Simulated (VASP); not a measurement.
Here is a VASP 6.6.1 calculation.

The input INCAR:

```
ALGO     = Normal         # electronic algorithm
EDIFF    = 1E-7           # SCF threshold, eV
ENCUT    = 520            # plane-wave cutoff, eV
GGA      = PE             # functional
GGA_COMPAT= F            
ISIF     = 2              # what is computed and relaxed
ISMEAR   = -1             # smearing method
LASPH    = T              # aspherical terms in the spheres
LCHARG   = F              # write CHGCAR
LORBIT   = 11             # projections on sites
LORBMOM  = T            
LREAL    = F              # projectors in reciprocal space
LSORBIT  = T              # spin-orbit coupling
LWAVE    = F              # write WAVECAR
MAGMOM   = 0 0 0          # initial moments
NBANDS   = 21             # bands
NELM     = 150            # most SCF steps
PREC     = Accurate       # precision mode
SIGMA    = 0.05           # smearing width, eV
```

The input KPOINTS:

```
k-points
0
Gamma
  14 14 14
```

Contents of POSCAR:

```
Ba
1.0
   -2.5104485042      2.5104485042      2.5104485042
    2.5104485042     -2.5104485042      2.5104485042
    2.5104485042      2.5104485042     -2.5104485042
Ba
1
Direct
    0.0000000000      0.0000000000      0.0000000000
```

Potentials or basis: VASP PAW PBE potentials, release 64 (Ba_sv).

Launch:

```sh
$ cat potpaw_PBE.64/Ba_sv/POTCAR > POTCAR
$ mpirun -np 1 vasp_ncl > vasp.out
```

Q: What does it give for the net moment?

A: 0.00 μB per cell.

Q: Estimate the pressure.

A: 0.0 GPa.

Moments on the atoms (μB; x, y, z):
```
Ba  0.00 0.00 0.00
```

The PBE single point with spin-orbit coupling behind this took 2.7 min on one MPI rank of Intel Xeon Platinum 8488C (Sapphire Rapids). The host was shared, so the time is rough.
